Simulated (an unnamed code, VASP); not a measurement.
Two plane-wave programs on AlN

The input INCAR:

```
ALGO = Normal ; EDIFF = 1E-6
ENCUT = 520 ; GGA = PE
ISIF = 2 ; ISMEAR = 0
LASPH = True ; LCHARG = False
LREAL = False ; LWAVE = False
NBANDS = 16 ; NELM = 100
PREC = Accurate ; SIGMA = 0.1
```

KPOINTS

```
k-points
0
Gamma
  6 6 6
```

File POSCAR:

```
AlN
1.0
   -2.2571880000      2.2891146200      2.5075531100
    2.2571880000     -2.2891146200      2.5075531100
    2.2571880000      2.2891146200     -2.5075531100
Al N
2 2
Direct
    0.6065581900      0.3565581900      0.2500000000
    0.3934418100      0.6434418100      0.7500000000
    0.1403873200      0.8903873200      0.2500000000
    0.8596126800      0.1096126800      0.7500000000
```

Input for the unnamed code:

```yaml
crystal:
  lattice:
    - [-2.257188, 2.28911462, 2.50755311]
    - [2.257188, -2.28911462, 2.50755311]
    - [2.257188, 2.28911462, -2.50755311]
  atoms:
    - { symbol: Al, position: [0.60655819, 0.35655819, 0.25] }
    - { symbol: Al, position: [0.39344181, 0.64344181, 0.75] }
    - { symbol: "N", position: [0.14038732, 0.89038732, 0.25] }
    - { symbol: "N", position: [0.85961268, 0.10961268, 0.75] }
basis:
  ecutwfc: 420
kpoints:
  mp_grid: { grid: [6, 6, 6] }
hamiltonian:
  xc: pbe
scf:
  occupations: { method: gaussian, width: 0.1 }
  lower_state_search: "off"
output:
  forces: true
  stress: true
  eigenvalues: true
```

Alike in both runs: task single point; functional PBE; k mesh 6 × 6 × 6; occupations gaussian, width 0.1 eV; no spin polarisation.

|  | VASP | unnamed code |
| --- | --- | --- |
| version | VASP 6.6.1 | unnamed code |
| potentials or method | VASP PAW PBE potentials, release 64 (Al, N) | scalar-relativistic, plane waves, PAW |
| plane-wave cutoff (eV) | 520 | 420 |
| valence electrons in the cell | 16 | 16 |

VASP gave:

* gap on the k mesh at the Fermi level (eV): none
* pressure (GPa): -15.4
* traceless stress, the component that is largest in VASP (GPa): -23.70
* rms of the force components (eV/Å): 0.313

Problem. What did the unnamed code give for the same quantities?

Solution. gap on the k mesh at the Fermi level (eV): none; pressure (GPa): -15.4; traceless stress, the component that is largest in VASP (GPa): -23.74; rms of the force components (eV/Å): 0.314.

Atom by atom the forces differ by 0.002 eV/Å (rms over components). A gap of «none» marks a metal or a gap that the smearing closes.

How long it took:

- unnamed code: 1.3 s of wall time on 1 thread of an Arm Neoverse V2, started by `dft run input.yaml --threads 1 --pin off --max-ram 2048MiB --backend cpu --events-out ev --progress --plain --runs-dir out`.

Each run was timed once on a shared host, so it is rough. A run may also have computed things that aren't shown. The unnamed code was a development build.
